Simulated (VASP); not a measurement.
Set up this calculation in VASP 6.6.1, as the native input.

```yaml
Task: single point
Functional: PBEsol
Potentials_or_basis: VASP PAW PBE potentials, release 64 (O, H, Mg, Cl)
Cutoff: 520 eV
k_mesh: 1 × 1 × 1
Occupations: fermi-dirac, width 0.02 eV
Spin: no spin polarisation
Dipole_correction: no
Further_INCAR_settings: ALGO = Normal; EDIFF = 1e-06; NBANDS = 48
```

The structure of MgH12Cl2O6 lies in POSCAR:

```
MgH12Cl2O6
1.0
    6.2658270000      0.0000000000      0.0000000000
    0.0000000000      6.2658270000      0.0000000000
    0.0000000000      0.0000000000      6.2658270000
O H Mg Cl
6 12 1 2
Direct
    0.4974602714      1.1911436431      1.0794584657
    0.0422609817      0.4709833195      1.0183651735
    0.6750585358      0.5988834355      0.3309379592
    0.9150906975      0.1971966350      0.2865703123
    0.5574523523      0.0040537346      0.4901827005
    0.0828940856      0.8097414755      0.3339064420
    0.4195455763      1.2477522919      0.9476482514
    0.6203809968      1.0912685588      1.0271429454
    0.1477219208      0.4505869696      0.9155216063
   -0.0677643989      0.5729331499      0.9620916760
    0.7930956281      0.7016791239      0.3239636204
    0.5872329383      0.6800698455      0.4332708196
    0.9463555250      0.2761646627      0.1484560617
    0.9683318738      0.0525708737      0.2649769935
    0.3974255912     -0.0430430013      0.4608170637
    0.6268925076     -0.0706211646      0.6306110909
    0.0935870077      0.7128508336      0.2061499623
    0.0656577336      0.7079672005      0.4530766649
    0.6282171531      0.2854850605      0.3781464123
    0.7780616988      0.8050812766      0.8215834877
    0.3123929212      0.4086132605      0.6148908995
```

These files were run (other wordings do the same):

INCAR

```
SYSTEM = MgH12Cl2O6
PREC = Accurate ; ENCUT = 520
EDIFF = 1E-6 ; ISMEAR = -1
SIGMA = 0.02 ; LREAL = .False.
LASPH = .True. ; NELM = 120
ALGO = Normal ; ISIF = 2
LWAVE = .False. ; LCHARG = .False.
GGA = PS ; NBANDS = 48
GGA_COMPAT = .False.
```

KPOINTS

```
regular mesh
0
Gamma
  1 1 1
  0 0 0
```

Potentials or basis: VASP PAW PBE potentials, release 64 (O, H, Mg, Cl).

The run is started by

```bash
$ cat potpaw_PBE.64/O/POTCAR potpaw_PBE.64/H/POTCAR potpaw_PBE.64/Mg/POTCAR potpaw_PBE.64/Cl/POTCAR > POTCAR
$ mpirun -np 1 vasp_gam > vasp.out
```

It gave:

- Pressure: -0.8 GPa
- Largest force: 3.503 eV/Å

Caveat: the k points lie up to 1.00 Å⁻¹ apart, too coarse for converged energies, forces and pressures; the PAW data sets were made with another functional, which shifts forces and pressure a little.

Run time: 26 s on 1 thread of Intel Xeon 8481C (shared host), peak memory 0.3 GiB.
